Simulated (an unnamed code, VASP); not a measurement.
## Cd: VASP beside the unnamed code

```
CELL_PARAMETERS angstrom
0.00000 2.37323 2.03362
2.37323 0.00000 2.03362
2.37323 2.37323 0.00000
ATOMIC_POSITIONS crystal
Cd 0.00000 0.00000 0.00000
```

Alike in both runs: task single point; functional PBE; k mesh 18 × 18 × 18; occupations gaussian, width 0.15 eV; no spin polarisation.

```csv
,VASP,unnamed code
version,VASP 6.6.1,unnamed code
potentials or method,"VASP PAW PBE potentials, release 64 (Cd)","scalar-relativistic, plane waves, PAW"
plane-wave cutoff (eV),520,420
valence electrons in the cell,12,20
```

|  | VASP | unnamed code | unnamed code less VASP |
| --- | --- | --- | --- |
| gap on the k mesh at the Fermi level (eV) | none | none | - |
| pressure (GPa) | 0.5 | 0.2 | -0.29 |
| traceless stress, the component that is largest in VASP (GPa) | 1.49 | 1.49 | -0.005 |

A gap of «none» marks a metal or a gap that the smearing closes. The functional is the same, so the differences come from potentials, cutoffs and numerics. VASP's potentials hold 12 valence electrons a cell and the unnamed code's 20, so a difference there can come from the potentials and not from the codes.

Cost of the runs:

|  | VASP | unnamed code |
| --- | --- | --- |
| wall time | not given | 5.3 s |
| run on | 1 core | 1 thread |
| processor | AMD EPYC 7R13 | Arm Neoverse V2 |
| launch command | `mpirun -np 1 vasp_std > vasp.out` | `dft run input.yaml --threads 1 --pin off --max-ram 2048MiB --backend cpu --events-out ev --progress --plain --runs-dir out` |

Each run was timed once on a shared host, so it is rough. A run may also have computed things that aren't shown. The unnamed code was a development build.
